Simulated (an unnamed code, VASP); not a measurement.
**Ge in VASP and in the unnamed code**

```
Ge
1.0
     3.42347    0.00000    0.00000
    -1.71174    2.96481    0.00000
     0.00000    0.00000    2.90299
Ge
2
Direct
  0.66667 0.33333 0.66651
  0.33333 0.66667 0.33349
```

Alike in both runs: task relaxation of cell and atoms; functional PBE; k mesh 6 × 6 × 6; occupations gaussian, width 0.1 eV; no spin polarisation.

|  | VASP | unnamed code |
| --- | --- | --- |
| version | VASP 6.6.1 | unnamed code |
| potentials or method | VASP PAW PBE potentials, release 64 (Ge_d), cutoff 600 eV | scalar-relativistic, plane waves, PAW |
| valence electrons in the cell | 28 | 28 |

VASP gave:

```
gap on the k mesh at the Fermi level, each at its own relaxed structure (eV) : none
relaxed volume (Å³/atom)                                                     : 21.03
relaxed length of the cell vector where the two differ most in proportion (Å)              : 3.823
```

**Question.** Estimate the unnamed code's values.

**Answer.** gap on the k mesh at the Fermi level, each at its own relaxed structure (eV): none; relaxed volume (Å³/atom): 21.06; relaxed length of the cell vector where the two differ most in proportion (Å): 3.826.

A gap of «none» marks a metal or a gap that the smearing closes.

The k mesh is coarse, so the values compare programs but aren't converged. Noted on VASP's run: the volume moved by over 15 %.

Run times:

|  | VASP | unnamed code |
| --- | --- | --- |
| wall time | not given | 20 s |
| run on | 1 core | 1 thread |
| processor | Intel Xeon 8259CL | Intel Xeon at 2.7 GHz |
| launch command | `mpirun -np 1 vasp_std > vasp.out` | `dft run input.yaml --threads 1 --pin off --max-ram 2560MiB --backend cpu --events-out ev --progress --plain --runs-dir out` |

Each time is that of a single run on a shared host, so it is rough. The unnamed code's time covers its whole relaxation, of 14 steps. The unnamed code was a development build.
